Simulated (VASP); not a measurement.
# Li (Im-3m) in VASP: single point with r2SCAN

Aim: the single point of Li with r2SCAN.

All numbers are computed with VASP 6.6.1; they aren't measurements. Logs are shortened: lines on timing, memory, paths and dates and some standing lists are left out, and cuts for length are marked.

**1. The cell of the first run**

It takes space group Im-3m (No. 229, cubic). The conventional cell has a = 3.509 Å, b = 3.509 Å, c = 3.509 Å, α = 90.00°, β = 90.00°, γ = 90.00°. Within 4.0 Å of Li (site symmetry m-3m) lie 14 Li at 3.04 to 3.51 Å.

**2. Single point, r2SCAN**

Input file POSCAR:

```
Li
1.0
    3.0391430000      0.0000000000      0.0000000000
   -1.0130476349      2.8653315103      0.0000000000
   -1.0130476349     -1.4326656878      2.4814499170
Li
1
Direct
    0.0000000000      0.0000000000      0.0000000000
```

Input file INCAR.step1:

```
SYSTEM = Li
  PREC = Accurate
  ENCUT = 830
  ISMEAR = -1
  SIGMA = 0.1
  LREAL = .False.
  LASPH = .True.
  NELM = 120
  NBANDS = 8
  GGA = PE
  ALGO = Normal
  EDIFF = 1E-5
  LWAVE = .True.
  LCHARG = .False.
  GGA_COMPAT = .False.
```

Input file INCAR.step2:

```
SYSTEM = Li
  PREC = Accurate
  ENCUT = 830
  EDIFF = 1E-6
  ISMEAR = -1
  SIGMA = 0.1
  LREAL = .False.
  LASPH = .True.
  NELM = 120
  ALGO = Normal
  ISIF = 2
  LWAVE = .False.
  LCHARG = .False.
  METAGGA = R2SCAN
  LMIXTAU = .True.
  NBANDS = 8
  ISTART = 1
  GGA_COMPAT = .False.
```

Input file KPOINTS:

```
Automatic mesh
0
Gamma
  7 7 7
  0 0 0
```

Potentials or basis: VASP PAW PBE potentials, release 64 (Li_sv).

The run is started by

```sh
$ cat potpaw_PBE.64/Li_sv/POTCAR > POTCAR
$ cp INCAR.step1 INCAR
$ mpirun -np 1 vasp_std > vasp.out
$ cp INCAR.step2 INCAR
$ mpirun -np 1 vasp_std > vasp.out
```

OUTCAR:

```text
SYSTEM = Li
   PREC = Accurate
   ENCUT = 830
   EDIFF = 1E-6
   ISMEAR = -1
   LREAL = .False.
   LASPH = .True.
   NELM = 120
   ISIF = 2
   METAGGA = R2SCAN
   ISTART = 1

 ion  position               nearest neighbor table
   1  0.000  0.000  0.000-

  LATTYP: Found a body centered cubic cell.
 ALAT       =     3.5093000583

  Lattice vectors:

 A1 = (   3.0391430000,   0.0000000000,   0.0000000000)
 A2 = (  -1.0130476349,   2.8653315103,   0.0000000000)
 A3 = (  -1.0130476349,  -1.4326656878,   2.4814499170)

Analysis of symmetry for initial positions (statically):
=====================================================================
 Subroutine PRICEL returns:
 Original cell was already a primitive cell.

 Routine SETGRP: Setting up the symmetry group for a
 body centered cubic supercell.

 Subroutine GETGRP returns: Found 48 space group operations
 (whereof 48 operations were pure point group operations)
 out of a pool of 48 trial point group operations.

The static configuration has the point symmetry O_h .

Analysis of symmetry for dynamics (positions and initial velocities):
=====================================================================
 Subroutine PRICEL returns:
 Original cell was already a primitive cell.

 Routine SETGRP: Setting up the symmetry group for a
 body centered cubic supercell.

 Subroutine GETGRP returns: Found 48 space group operations
 (whereof 48 operations were pure point group operations)
 out of a pool of 48 trial point group operations.

The dynamic configuration has the point symmetry O_h .

 Subroutine INISYM returns: Found 48 space group operations
 (whereof 48 operations are pure point group operations),
 and found     1 'primitive' translations

----------------------------------------------------------------------------------------

                                     Primitive cell

  volume of cell :      21.6088

  direct lattice vectors                    reciprocal lattice vectors
     3.039143000  0.000000000  0.000000000     0.329040127  0.116333249  0.201495091
    -1.013047635  2.865331510  0.000000000     0.000000000  0.348999757  0.201495091
    -1.013047635 -1.432665688  2.481449917     0.000000000  0.000000000  0.402990201

  length of vectors
     3.039143000  3.039143000  3.039143000     0.402990201  0.402990201  0.402990201

  position of ions in fractional coordinates (direct lattice)
     0.000000000  0.000000000  0.000000000

  ion indices of the primitive-cell ions
   primitive index   ion index
                 1           1

----------------------------------------------------------------------------------------

 KPOINTS: Automatic mesh

Automatic generation of k-mesh.
 Grid dimensions read from file:
 generate k-points for:    7    7    7

 Generating k-lattice:

  Cartesian coordinates                     Fractional coordinates (reciprocal lattice)
     0.047005732  0.016619036  0.028785013     0.142857143  0.000000000  0.000000000
     0.000000000  0.049857108  0.028785013     0.000000000  0.142857143  0.000000000
     0.000000000  0.000000000  0.057570029     0.000000000  0.000000000  0.142857143

  Length of vectors
     0.057570029  0.057570029  0.057570029

  Shift w.r.t. Gamma in fractional coordinates (k-lattice)
     0.000000000  0.000000000  0.000000000

 Subroutine IBZKPT returns following result:
 ===========================================

 Found     20 irreducible k-points:

 Following reciprocal coordinates:
            Coordinates               Weight
  0.000000  0.000000  0.000000      1.000000
  0.142857  0.000000  0.000000     12.000000
  0.285714 -0.000000  0.000000     12.000000
  0.428571  0.000000  0.000000     12.000000
  0.142857  0.142857  0.000000     24.000000
  0.285714  0.142857  0.000000     48.000000
[... 12 lines left out ...]
 -0.428571 -0.428571  0.285714      8.000000
 -0.428571  0.428571  0.428571      6.000000
   k-points           NKPTS =     20   k-points in BZ     NKDIM =     20   number of bands    NBANDS=      8
   number of dos      NEDOS =    301   number of ions     NIONS =      1
   total plane-waves  NPLWV =  27000
   dimension x,y,z NGX =    30 NGY =   30 NGZ =   30
   dimension x,y,z NGXF=    60 NGYF=   60 NGZF=   60
   ions per type =               1
   NGX,Y,Z   is equivalent  to a cutoff of  16.41, 16.41, 16.41 a.u.
   NGXF,Y,Z  is equivalent  to a cutoff of  32.82, 32.82, 32.82 a.u.
 SYSTEM =  Li
   PREC   = accura    normal or accurate (medium, high low for compatibility)
   ISTART =      1    job   : 0-new  1-cont  2-samecut
   ICHARG =      0    charge: 1-file 2-atom 10-const
   ISPIN  =      1    spin polarized calculation?
   LNONCOLLINEAR =      F non collinear calculations
   LSORBIT =      F    spin-orbit coupling
   LASPH  =      T    aspherical Exc in radial PAW
   ENCUT  =  830.0 eV  61.00 Ry    7.81 a.u.   7.14  7.14  7.14*2*pi/ulx,y,z
   NELM   =    120;   NELMIN=  2; NELMDL=  0     # of ELM steps
   EDIFF  = 0.1E-05   stopping-criterion for ELM
   LREAL  =      F    real-space projection
   EDIFFG = 0.1E-04   stopping-criterion for IOM
   NSW    =      0    number of steps for IOM
   IBRION =     -1    ionic relax: 0-MD 1-quasi-New 2-CG
   NFREE  =      0    steps in history (QN), initial steepest desc. (CG)
   ISIF   =      2    stress and relaxation
   ISYM   =      2    0-nonsym 1-usesym 2-fastsym
   POTIM  = 0.5000    time-step for ionic-motion
   TEBEG  =    0.0;   TEEND  =   0.0 temperature during run
   PSTRESS=    0.0 pullay stress
   NELECT =       3.0000    total number of electrons
   NUPDOWN=      -1.0000    fix difference up-down
   EMIN   =  10.00;   EMAX   =-10.00  energy-range for DOS
   EFERMI =   0.00;   METHOD = LEGACY
   ISMEAR =    -1;   SIGMA  =   0.10  broadening in eV -4-tet -1-fermi 0-gaus
   EFERMI_NEDOS =   21; number of points for ismear=-14 and -15
   IALGO  =     38    algorithm
   IMIX   =      4    mixing-type and parameters
     AMIX     =   0.40;   BMIX     =  1.00
     AMIX_MAG =   1.60;   BMIX_MAG =  1.00
  volume/ion in A,a.u.               =      21.61       145.82
  Fermi-wavevector in a.u.,A,eV,Ry     =   0.847692  1.601906  9.776897  0.718582
  Thomas-Fermi vector in A             =   1.963238
   LORBIT       =      0    0 simple, 1 ext, 2 COOP (PROOUT), +10 PAW based schemes
   METAGGA = R2SCAN    functional components
   LHFCALC =     F    Hartree Fock is set to
   AEXX    =    0.0000 exact exchange contribution
   IVDW    =     0    specifies the selected vdW correction
   LEPSILON=     F    determine dielectric tensor
   LRPA    =     F    only Hartree local field effects (RPA)
 non-spin polarized calculation
  energy-cutoff  :      830.00
  volume of cell :       21.61
 maximum number of plane-waves:      1189
 NGX is ok and might be reduce to    30

 number of electron       3.0000002 magnetization

 Free energy of the ion-electron system (eV)
  ---------------------------------------------------
  ext. energy  EPLUGINS =         0.00000000
  ---------------------------------------------------
  free energy    TOTEN  =        -2.39313648 eV

  energy without entropy =       -2.37682843  energy(sigma->0) =       -2.38498245

 E-fermi :   0.4833     XC(G=0):  -7.2816

 val. band max:        0.4132842497   @ k =  -0.2857   0.4286   0.1429
 cond. band min:       0.6739968567   @ k =  -0.4286   0.4286   0.1429
 fundamental gap:      0.2607126070
 Fermi energy:         0.4832567408

 k-point     1 :       0.0000    0.0000    0.0000
  band No.  band energies     occupation
      1     -47.7559      2.00000
      2      -3.2956      2.00000
      3      16.0955      0.00000
      4      16.0955      0.00000
      5      16.0955      0.00000
      6      20.2033      0.00000
      7      20.2034      0.00000
      8      20.2034      0.00000

 k-point     2 :       0.1429    0.0000    0.0000
  band No.  band energies     occupation
      1     -47.7529      2.00000
      2      -2.8856      2.00000
      3      13.1727      0.00000
      4      14.4544      0.00000
      5      15.3353      0.00000
      6      17.6832      0.00000
      7      18.1592      0.00000
      8      20.2874      0.00000

 k-point     3 :       0.2857   -0.0000    0.0000
  band No.  band energies     occupation
      1     -47.7462      2.00000
      2      -1.6620      2.00000
      3       8.3781      0.00000
      4      12.5881      0.00000
      5      13.9399      0.00000
      6      15.5697      0.00000
      7      17.8520      0.00000
      8      21.2809      0.00000

 k-point     4 :       0.4286    0.0000    0.0000
  band No.  band energies     occupation
      1     -47.7408      2.00000
      2       0.1939      1.89505
      3       4.5950      0.00000
      4      11.6006      0.00000
      5      13.0769      0.00000
      6      14.5035      0.00000
      7      18.1102      0.00000
      8      23.4428      0.00000

 k-point     5 :       0.1429    0.1429    0.0000
  band No.  band energies     occupation
      1     -47.7481      2.00000
      2      -2.0647      2.00000
      3      10.5162      0.00000
      4      11.4242      0.00000
      5      13.5331      0.00000
      6      17.8829      0.00000
      7      18.2884      0.00000
      8      20.8558      0.00000
[... 133 lines left out ...]
 k-point    18 :      -0.4286    0.4286    0.2857
  band No.  band energies     occupation
      1     -47.7341      2.00000
      2       2.0872      0.00000
      3       5.6545      0.00000
      4       7.5945      0.00000
      5      11.1135      0.00000
      6      13.8300      0.00000
      7      16.2200      0.00000
      8      22.6794      0.00000

 k-point    19 :      -0.4286   -0.4286    0.2857
  band No.  band energies     occupation
      1     -47.7321      2.00000
      2       4.2685      0.00000
      3       4.2686      0.00000
      4       6.5385      0.00000
      5      12.0102      0.00000
      6      12.0102      0.00000
      7      14.8972      0.00000
      8      23.6108      0.00000

 k-point    20 :      -0.4286    0.4286    0.4286
  band No.  band energies     occupation
      1     -47.7303      2.00000
      2       4.3047      0.00000
      3       6.5652      0.00000
      4       6.5653      0.00000
      5       8.6577      0.00000
      6      10.7050      0.00000
      7      14.8745      0.00000
      8      28.2128      0.00000

------------------------ aborting loop because EDIFF is reached ----------------------------------------

  FORCE on cell =-STRESS in cart. coord.  units (eV):
  Direction    XX          YY          ZZ          XY          YZ          ZX
  --------------------------------------------------------------------------------------
  -------------------------------------------------------------------------------------
  Total       -0.0593215     -0.0593215     -0.0593215     -0.0000000     -0.0000000     -0.0000000
  in kB       -4.3983645     -4.3983646     -4.3983647     -0.0000000     -0.0000001     -0.0000001
  external PRESSURE =      -4.3983646 kB  Pullay stress =       0.0000000 kB

 VOLUME and BASIS-vectors are now :
 -----------------------------------------------------------------------------
  energy-cutoff  :      830.00
  volume of cell :       21.61
      direct lattice vectors                 reciprocal lattice vectors
     3.039143000  0.000000000  0.000000000     0.329040127  0.116333249  0.201495091
    -1.013047635  2.865331510  0.000000000     0.000000000  0.348999757  0.201495091
    -1.013047635 -1.432665688  2.481449917     0.000000000  0.000000000  0.402990201

 POSITION                                       TOTAL-FORCE (eV/Angst)
 -----------------------------------------------------------------------------------
      0.00000      0.00000      0.00000         0.000000     -0.000000      0.000000
 -----------------------------------------------------------------------------------
    total drift:                                0.000000      0.000000     -0.000000

  FREE ENERGIE OF THE ION-ELECTRON SYSTEM (eV)
  ---------------------------------------------------
  free  energy   TOTEN  =        -2.3931364807 eV

  energy  without entropy=       -2.3768284263  energy(sigma->0) =       -2.38498245
```

It took 29 s on 1 thread of Intel Xeon 8481C, shared host; peak memory 0.16 GiB.

Results:

| Item | Value |
| --- | --- |
| Free energy | -2.3931 eV |
| Pressure | -0.4 GPa |
| Band gap on the k mesh | zero (an odd number of electrons rules out a gap without spin polarisation) |

Levels at points of the mesh, in eV from the Fermi level:
```tsv
k point	band 1	band 2	band 3	band 4	band 5
(0.00, 0.00, 0.00)	-48.24	-3.78	15.61	15.61	15.61
```

Caveat: the k points lie up to 0.36 Å⁻¹ apart, too coarse for converged energies and pressures of a metal; the PAW data sets were made with another functional, which shifts forces and pressure a little.

The gap in the log of VASP goes by the Fermi energy; the results here count the filled bands.